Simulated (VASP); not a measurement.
NbC, 2 atoms in the cell. Symmetry: Fm-3m, No. 225, cubic system. The conventional cell has a = 4.469 Å, b = 4.469 Å, c = 4.469 Å, α = 90.00°, β = 90.00°, γ = 90.00°. Within 3.0 Å of Nb (site symmetry m-3m) lie 6 C at 2.23 Å. Within 3.0 Å of C (site symmetry m-3m) lie 6 Nb at 2.23 Å. 

- Program: VASP 6.6.1
- Task: single point
- Functional: PBE
- Potentials or basis: VASP PAW PBE potentials, release 64 (Nb_sv, C)
- Cutoff: 600 eV
- k mesh: 10 × 10 × 10
- Occupations: gaussian, width 0.029 eV
- Spin: no spin polarisation
- Dipole correction: no
- Further INCAR settings: ALGO = Normal; EDIFF = 1e-06; NBANDS = 16

Potentials or basis: VASP PAW PBE potentials, release 64 (Nb_sv, C).

Command:

```sh
$ cat potpaw_PBE.64/Nb_sv/POTCAR potpaw_PBE.64/C/POTCAR > POTCAR
$ mpirun -np 1 vasp_std > vasp.out
```

Hardware: 1 thread of Intel(R) Xeon(R) Platinum 8375C CPU @ 2.90GHz (Ice Lake), with other jobs on the host.

Question: Estimate the wall time of this run.

Answer: Wall time 23 s on 1 thread of Intel(R) Xeon(R) Platinum 8375C CPU @ 2.90GHz (Ice Lake), on a shared host, peak memory 0.16 GiB. Counts: scf iterations 12, k points 47.
